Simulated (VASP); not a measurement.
Set up this calculation in VASP 6.6.1, as the native input.

```
Task                   : single point
Functional             : PBEsol
Potentials or basis    : VASP PAW PBE potentials, release 64 (S, W_sv)
Cutoff                 : 400 eV
k mesh                 : 12 × 12 × 1
Occupations            : gaussian, width 0.04 eV
Spin                   : no spin polarisation
Dipole correction      : yes
Further INCAR settings : ALGO = Normal; EDIFF = 1e-06; NBANDS = 20; NELMDL = -8
```

The structure of WS2 lies in POSCAR:

```
WS2
1.0
    3.1458462089      0.0000000000      0.0000000000
   -1.5729231044      2.7243827333      0.0000000000
    0.0000000000      0.0000000000     25.4349690372
S W
2 1
Direct
    0.3333333333      0.6666666667      0.5815499117
    0.3333333333      0.6666666667      0.7060276057
    1.0000000000      0.0000000000      0.6445182253
```

These files were run (other wordings do the same):

INCAR

```
SYSTEM = WS2
ALGO = Normal ; DIPOL = 0.5 0.5 0.644
EDIFF = 1E-6 ; ENCUT = 400
GGA = PS ; GGA_COMPAT = .FALSE.
IDIPOL = 3 ; ISIF = 2
ISMEAR = 0 ; LASPH = .TRUE.
LCHARG = .TRUE. ; LDIPOL = .TRUE.
LELF = .TRUE. ; LREAL = .FALSE.
LVACPOTAV = .TRUE. ; LVHAR = .TRUE.
LWAVE = .FALSE. ; NBANDS = 20
NELM = 120 ; NELMDL = -8
PREC = Accurate ; SIGMA = 0.04
```

KPOINTS

```
k-points
0
G
  12 12 1
  0 0 0
```

Potentials or basis: VASP PAW PBE potentials, release 64 (S, W_sv).

Run with:

```bash
$ cat potpaw_PBE.64/S/POTCAR potpaw_PBE.64/W_sv/POTCAR > POTCAR
$ mpirun -np 1 vasp_std > vasp.out
```

It gave:

The largest force is 0.600 eV/Å and the band gap on the k mesh is 1.95 eV (least direct gap 1.98 eV).

Caveat: the PAW data sets were made with another functional, which shifts forces and pressure a little; spin-orbit coupling is left out, which moves the levels of the heavy elements.

It took 89 s on 1 thread of Intel Xeon 8481C, on a shared host, peak memory 0.32 GiB.
